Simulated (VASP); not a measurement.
Input of a VASP 6.6.1 run:

Contents of POSCAR:

```
Na3SF
1.0
    4.4528260371      0.0000000000      0.0000000000
    0.0000000000      4.4528260371      0.0000000000
    0.0000000000      0.0000000000      4.4528260371
Na S F
3 1 1
Direct
    0.5000000000      0.0000000000      0.0000000000
    0.0000000000      0.5000000000      0.0000000000
    0.0000000000      0.0000000000      0.5000000000
    0.5000000000      0.5000000000      0.5000000000
    0.0000000000      0.0000000000      0.0000000000
```

File INCAR.step1:

```
SYSTEM = Na3SF
ALGO = Normal ; EDIFF = 1E-5
ENCUT = 520 ; GGA = PE
ISIF = 2 ; ISMEAR = 0
LASPH = .TRUE. ; LCHARG = .FALSE.
LREAL = .FALSE. ; LWAVE = .TRUE.
NBANDS = 25 ; NELM = 60
PREC = Accurate ; SIGMA = 0.02
```

Contents of INCAR.step2:

```
SYSTEM = Na3SF
ALGO = Normal ; EDIFF = 1E-6
ENCUT = 520 ; GGA = PE
HFSCREEN = 0.2079 ; ISIF = 2
ISMEAR = 0 ; ISTART = 1
LASPH = .TRUE. ; LCHARG = .FALSE.
LHFCALC = .TRUE. ; LREAL = .FALSE.
LWAVE = .FALSE. ; NBANDS = 25
NELM = 60 ; PREC = Accurate
PRECFOCK = Fast ; SIGMA = 0.02
```

File KPOINTS:

```
k-points
0
G
  4 4 4
  0 0 0
```

Potentials or basis: VASP PAW PBE potentials, release 64 (Na_pv, S, F).

Command:

```console
$ cat potpaw_PBE.64/Na_pv/POTCAR potpaw_PBE.64/S/POTCAR potpaw_PBE.64/F/POTCAR > POTCAR
$ cp INCAR.step1 INCAR
$ mpirun -np 1 vasp_std > vasp.out
$ cp INCAR.step2 INCAR
$ mpirun -np 1 vasp_std > vasp.out
```

Q: Estimate the band gap on the k mesh.

A: 3.40 eV (least direct gap 3.56 eV).

Q: Estimate the pressure.

A: -1.1 GPa.

Caveat: the PAW data sets were made with another functional, which shifts forces and pressure a little. A k mesh can miss the band edges.

Timing: the HSE06 single point behind this (5 atoms in its input) took 9.3 min (wall time) on one MPI rank of Intel Xeon (Emerald Rapids). The host was shared, so the time is rough.
